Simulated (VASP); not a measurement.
# GaP in VASP: further runs, part 2 of 2

VASP 6.6.1. The steps go on from the part before.

### 5 Single point, PBE+D3(BJ) (layers slid over each other)

INCAR

```
  ALGO = Normal
  DIPOL = 0.5 0.5 0.367
  EDIFF = 1E-6
  ENCUT = 400
  GGA = PE
  GGA_COMPAT = F
  IDIPOL = 3
  ISIF = 2
  ISMEAR = 0
  IVDW = 12
  LASPH = T
  LCHARG = T
  LDIPOL = T
  LELF = T
  LREAL = F
  LVACPOTAV = T
  LVHAR = T
  LWAVE = F
  NBANDS = 26
  NELM = 120
  NELMDL = -8
  PREC = Accurate
  SIGMA = 0.05
```

KPOINTS

```
k-points
0
Gamma
  9 9 1
```

POSCAR

```
GaP
1.0
    3.8812078748      0.0000000000      0.0000000000
   -1.9406039374      3.3612246170      0.0000000000
    0.0000000000      0.0000000000     18.2936109799
Ga P
2 2
Direct
    0.3333333333      0.6666666667      0.2676784532
    1.0000000000      0.0000000000      0.4877993191
    0.6666666667      0.3333333333      0.2459875202
    0.6666666667      0.3333333333      0.4661083861
```

Potentials or basis: VASP PAW PBE potentials, release 64 (Ga_d, P).

Run with:

```bash
cat potpaw_PBE.64/Ga_d/POTCAR potpaw_PBE.64/P/POTCAR > POTCAR
mpirun -np 1 vasp_std > vasp.out
```

OUTCAR:

```text
EDIFF = 1E-6
   ENCUT = 400
   GGA = PE
   ISIF = 2
   ISMEAR = 0
   IVDW = 12
   LASPH = T
   LREAL = F
   NELM = 120
   NELMDL = -8
   PREC = Accurate
 IVDW          = 12

 ion  position               nearest neighbor table
   1  0.333  0.667  0.268-   3 2.28   3 2.28   3 2.28
   2  0.000  0.000  0.488-   4 2.28   4 2.28   4 2.28
   3  0.667  0.333  0.246-   1 2.28   1 2.28   1 2.28
   4  0.667  0.333  0.466-   2 2.28   2 2.28   2 2.28

  LATTYP: Found a hexagonal cell.
 ALAT       =     3.8812078748
 C/A-ratio  =     4.7133808778

  Lattice vectors:

 A1 = (   3.8812078748,   0.0000000000,   0.0000000000)
 A2 = (  -1.9406039374,   3.3612246170,   0.0000000000)
 A3 = (   0.0000000000,   0.0000000000,  18.2936109799)

Analysis of symmetry for initial positions (statically):
=====================================================================
 Subroutine PRICEL returns:
 Original cell was already a primitive cell.

 Routine SETGRP: Setting up the symmetry group for a
 hexagonal supercell.

 Subroutine GETGRP returns: Found  6 space group operations
 (whereof  6 operations were pure point group operations)
 out of a pool of 24 trial point group operations.

The static configuration has the point symmetry C_3v.

Analysis of symmetry for dynamics (positions and initial velocities):
=====================================================================
 Subroutine PRICEL returns:
 Original cell was already a primitive cell.

 Routine SETGRP: Setting up the symmetry group for a
 hexagonal supercell.

 Subroutine GETGRP returns: Found  6 space group operations
 (whereof  6 operations were pure point group operations)
 out of a pool of 24 trial point group operations.

The dynamic configuration has the point symmetry C_3v.

 Subroutine INISYM returns: Found  6 space group operations
 (whereof  6 operations are pure point group operations),
 and found     1 'primitive' translations

----------------------------------------------------------------------------------------

                                     Primitive cell

  volume of cell :     238.6513

  direct lattice vectors                    reciprocal lattice vectors
     3.881207875  0.000000000  0.000000000     0.257651750  0.148755307  0.000000000
    -1.940603937  3.361224617  0.000000000     0.000000000  0.297510614  0.000000000
     0.000000000  0.000000000 18.293610980     0.000000000  0.000000000  0.054663893

  length of vectors
     3.881207875  3.881207875 18.293610980     0.297510614  0.297510614  0.054663893

  position of ions in fractional coordinates (direct lattice)
     0.333333333  0.666666667  0.267678453
     0.000000000  0.000000000  0.487799319
     0.666666667  0.333333333  0.245987520
     0.666666667  0.333333333  0.466108386

  ion indices of the primitive-cell ions
   primitive index   ion index
                 1           1
                 2           2
                 3           3
                 4           4

----------------------------------------------------------------------------------------

 KPOINTS: k-points

Automatic generation of k-mesh.
 Grid dimensions read from file:
 generate k-points for:    9    9    1

 Generating k-lattice:

  Cartesian coordinates                     Fractional coordinates (reciprocal lattice)
     0.028627972  0.016528367  0.000000000     0.111111111  0.000000000  0.000000000
     0.000000000  0.033056735  0.000000000     0.000000000  0.111111111  0.000000000
     0.000000000  0.000000000  0.054663893     0.000000000  0.000000000  1.000000000

  Length of vectors
     0.033056735  0.033056735  0.054663893

  Shift w.r.t. Gamma in fractional coordinates (k-lattice)
     0.000000000  0.000000000  0.000000000

 Subroutine IBZKPT returns following result:
 ===========================================

 Found     12 irreducible k-points:

 Following reciprocal coordinates:
            Coordinates               Weight
  0.000000  0.000000  0.000000      1.000000
  0.111111 -0.000000  0.000000      6.000000
  0.222222 -0.000000  0.000000      6.000000
  0.333333 -0.000000  0.000000      6.000000
  0.444444 -0.000000  0.000000      6.000000
  0.111111  0.111111  0.000000      6.000000
  0.222222  0.111111  0.000000     12.000000
  0.333333  0.111111  0.000000     12.000000
  0.444444  0.111111  0.000000      6.000000
  0.222222  0.222222  0.000000      6.000000
  0.333333  0.222222  0.000000     12.000000
  0.333333  0.333333  0.000000      2.000000
   k-points           NKPTS =     12   k-points in BZ     NKDIM =     12   number of bands    NBANDS=     26
   number of dos      NEDOS =    301   number of ions     NIONS =      4
   total plane-waves  NPLWV =  94080
   dimension x,y,z NGX =    28 NGY =   28 NGZ =  120
   dimension x,y,z NGXF=    56 NGYF=   56 NGZF=  240
   ions per type =               2   2
   NGX,Y,Z   is equivalent  to a cutoff of  11.99, 11.99, 10.91 a.u.
   NGXF,Y,Z  is equivalent  to a cutoff of  23.99, 23.99, 21.81 a.u.
 SYSTEM =  unknown system
   PREC   = accura    normal or accurate (medium, high low for compatibility)
   ISTART =      0    job   : 0-new  1-cont  2-samecut
   ICHARG =      2    charge: 1-file 2-atom 10-const
   ISPIN  =      1    spin polarized calculation?
   LNONCOLLINEAR =      F non collinear calculations
   LSORBIT =      F    spin-orbit coupling
   LASPH  =      T    aspherical Exc in radial PAW
   ENCUT  =  400.0 eV  29.40 Ry    5.42 a.u.   6.33  6.33 29.83*2*pi/ulx,y,z
   NELM   =    120;   NELMIN=  2; NELMDL= -8     # of ELM steps
   EDIFF  = 0.1E-05   stopping-criterion for ELM
   LREAL  =      F    real-space projection
[... 7 lines left out ...]
   TEBEG  =    0.0;   TEEND  =   0.0 temperature during run
   PSTRESS=    0.0 pullay stress
   NELECT =      36.0000    total number of electrons
   NUPDOWN=      -1.0000    fix difference up-down
   EMIN   =  10.00;   EMAX   =-10.00  energy-range for DOS
   EFERMI =   0.00;   METHOD = LEGACY
   ISMEAR =     0;   SIGMA  =   0.05  broadening in eV -4-tet -1-fermi 0-gaus
   EFERMI_NEDOS =   21; number of points for ismear=-14 and -15
   IALGO  =     38    algorithm
   IMIX   =      4    mixing-type and parameters
     AMIX     =   0.40;   BMIX     =  1.00
     AMIX_MAG =   1.60;   BMIX_MAG =  1.00
  volume/ion in A,a.u.               =      59.66       402.62
  Fermi-wavevector in a.u.,A,eV,Ry     =   0.871474  1.646847 10.333172  0.759467
  Thomas-Fermi vector in A             =   1.990587
   LORBIT       =      0    0 simple, 1 ext, 2 COOP (PROOUT), +10 PAW based schemes
   GGA     = PE    functional components
   LHFCALC =     F    Hartree Fock is set to
   AEXX    =    0.0000 exact exchange contribution
   IVDW    =    12    specifies the selected vdW correction
   LEPSILON=     F    determine dielectric tensor
   LRPA    =     F    only Hartree local field effects (RPA)
 non-spin polarized calculation
 Gauss-broadening in eV      SIGMA  =   0.05
  energy-cutoff  :      400.00
  volume of cell :      238.65
 maximum number of plane-waves:      4367
 NGX is ok and might be reduce to    28
   NGX = 13   NGY = 13   NGZ = 59

 number of electron      35.9999998 magnetization

 dipolmoment           0.000000      0.000000     -0.101827 electrons x Angstroem

 Free energy of the ion-electron system (eV)
  ---------------------------------------------------
  ext. energy  EPLUGINS =         0.00000000
  ---------------------------------------------------
  free energy    TOTEN  =       -16.45541526 eV

  energy without entropy =      -16.45541526  energy(sigma->0) =      -16.45541526

 E-fermi :  -1.3231     XC(G=0):  -4.2478

 val. band max:       -1.5757349173   @ k =   0.3333   0.3333   0.0000
 cond. band min:      -0.6958958247   @ k =   0.0000   0.0000   0.0000
 fundamental gap:      0.8798390926
 Fermi energy:        -1.3231356968

 k-point     1 :       0.0000    0.0000    0.0000
  band No.  band energies     occupation
      1     -16.9597      2.00000
      2     -16.8294      2.00000
      3     -16.8294      2.00000
      4     -16.7673      2.00000
      5     -16.7673      2.00000
      6     -16.3193      2.00000
[... 18 lines left out ...]
     25       3.1004      0.00000
     26       3.1004      0.00000
[... 296 lines left out ...]
      4     -16.7777      2.00000
      5     -16.7482      2.00000
      6     -16.2557      2.00000
[... 18 lines left out ...]
     25       5.3585      0.00000
     26       5.4271      0.00000

------------------------ aborting loop because EDIFF is reached ----------------------------------------

 Edisp (eV)   -0.71442

 E8    (eV) :    -0.3125

  FORCE on cell =-STRESS in cart. coord.  units (eV):
  Direction    XX          YY          ZZ          XY          YZ          ZX
  --------------------------------------------------------------------------------------
  -------------------------------------------------------------------------------------
  Total      -0.41106    -0.41106     0.19771    -0.00000     0.00000     0.00000
  in kB      -2.75964    -2.75964     1.32731    -0.00000     0.00000     0.00000
  external pressure =       -1.40 kB  Pullay stress =        0.00 kB

 VOLUME and BASIS-vectors are now :
 -----------------------------------------------------------------------------
  energy-cutoff  :      400.00
  volume of cell :      238.65
      direct lattice vectors                 reciprocal lattice vectors
     3.881207875  0.000000000  0.000000000     0.257651750  0.148755307  0.000000000
    -1.940603937  3.361224617  0.000000000     0.000000000  0.297510614  0.000000000
     0.000000000  0.000000000 18.293610980     0.000000000  0.000000000  0.054663893

 POSITION                                       TOTAL-FORCE (eV/Angst)
 -----------------------------------------------------------------------------------
     -0.00000      2.24082      4.89681        -0.000000      0.000000      0.015067
      0.00000      0.00000      8.92361         0.000000      0.000000      0.070474
      1.94060      1.12041      4.50000         0.000000     -0.000000     -0.085137
      1.94060      1.12041      8.52681         0.000000      0.000000     -0.000404
 -----------------------------------------------------------------------------------
    total drift:                               -0.000004      0.000000     -0.000138

  FREE ENERGIE OF THE ION-ELECTRON SYSTEM (eV)
  ---------------------------------------------------
  free  energy   TOTEN  =       -17.1698324087 eV

  energy  without entropy=      -17.1698324087  energy(sigma->0) =      -17.16983241

 vacuum level on the upper side and lower side of the slab         2.584         3.996
```

OSZICAR:

```text
N       E                     dE             d eps       ncg     rms          rms(c)
DAV:   1     0.202587040385E+03    0.20259E+03   -0.14583E+04   672   0.115E+03
DAV:   2     0.547164331730E+01   -0.19712E+03   -0.18908E+03   754   0.277E+02
DAV:   3    -0.164760395152E+02   -0.21948E+02   -0.21817E+02   800   0.990E+01
[... 17 lines left out ...]
DAV:  21    -0.164553835991E+02   -0.30174E-04   -0.15283E-06   558   0.483E-03    0.108E-03
DAV:  22    -0.164554056492E+02   -0.22050E-04   -0.94850E-07   594   0.324E-03    0.908E-04
DAV:  23    -0.164554127226E+02   -0.70734E-05   -0.30780E-07   492   0.181E-03    0.307E-04
DAV:  24    -0.164554150401E+02   -0.23175E-05   -0.18938E-07   500   0.157E-03    0.530E-04
DAV:  25    -0.164554152568E+02   -0.21671E-06   -0.21050E-08   598   0.871E-04
   1 F= -.17169832E+02 E0= -.17169832E+02  d E =-.573639E-14
```

stdout:

```text
POSCAR found type information on POSCAR GaP
 POSCAR found :  2 types and       4 ions
 scaLAPACK will be used
 LDA part: xc-table for (Slater+PW92), standard interpolation
 POSCAR, INCAR and KPOINTS ok, starting setup
 FFT: planning ... GRIDC
 FFT: planning ... GRID_SOFT
 FFT: planning ... GRID
 WAVECAR not read
 entering main loop
 -----------------------------------------------------------------------------
|                                                                             |
|           W    W    AA    RRRRR   N    N  II  N    N   GGGG   !!!           |
|           W    W   A  A   R    R  NN   N  II  NN   N  G    G  !!!           |
|           W    W  A    A  R    R  N N  N  II  N N  N  G       !!!           |
|           W WW W  AAAAAA  RRRRR   N  N N  II  N  N N  G  GGG   !            |
|           WW  WW  A    A  R   R   N   NN  II  N   NN  G    G                |
|           W    W  A    A  R    R  N    N  II  N    N   GGGG   !!!           |
|                                                                             |
|     Did not find any points to average over, which means that no vacuum     |
|     field-free region was found. Please increase the size of  your cell     |
|     in the dimension of the dipole correction to obtain accurate            |
|     workfunction values.                                                    |
|                                                                             |
 -----------------------------------------------------------------------------
```

It took 90 s on 1 thread of Intel Xeon 8481C, shared host; peak memory 0.31 GiB.

Results:

```
Free energy                : -17.1698 eV
Largest force              : 0.085 eV/Å
Band gap on the k mesh     : 0.88 eV (least direct gap 1.27 eV)
Dispersion energy per atom : -0.179 eV
```

Forces in eV/Å, atoms in the order of the input:
```
Ga   0.000  0.000  0.015
Ga   0.000  0.000  0.070
P    0.000  0.000 -0.085
P    0.000  0.000  0.000
```

Levels at points of the mesh, in eV from the valence-band top:
```csv
k point,band 16,band 17,band 18,band 19,band 20,band 21
"(0.00, 0.00, 0.00)",-1.31,-0.64,-0.64,0.88,1.58,2.99
```

Caveat: the cell differs from its parent crystal (layers slid over each other).

### 6 Summary

| cell | gap on the mesh (eV) | largest force (eV/Å) |
| --- | --- | --- |
| as given, atomic positions A | 0.98 | 0.03 |
| as given, atomic positions B | 0.97 | 0.05 |
| as given, atomic positions C | 0.98 | 0.03 |
| as given, atomic positions D | 0.88 | 0.09 |

Alike in all rows: task single point; level PBE+D3(BJ); potentials or basis VASP PAW PBE potentials, release 64 (Ga_d, P); no spin polarisation; k mesh 9 × 9 × 1; cutoff (eV) 400; smearing gaussian 0.05 eV.

Total energies depend on the potentials used, so only differences within one code and one set of settings carry meaning.
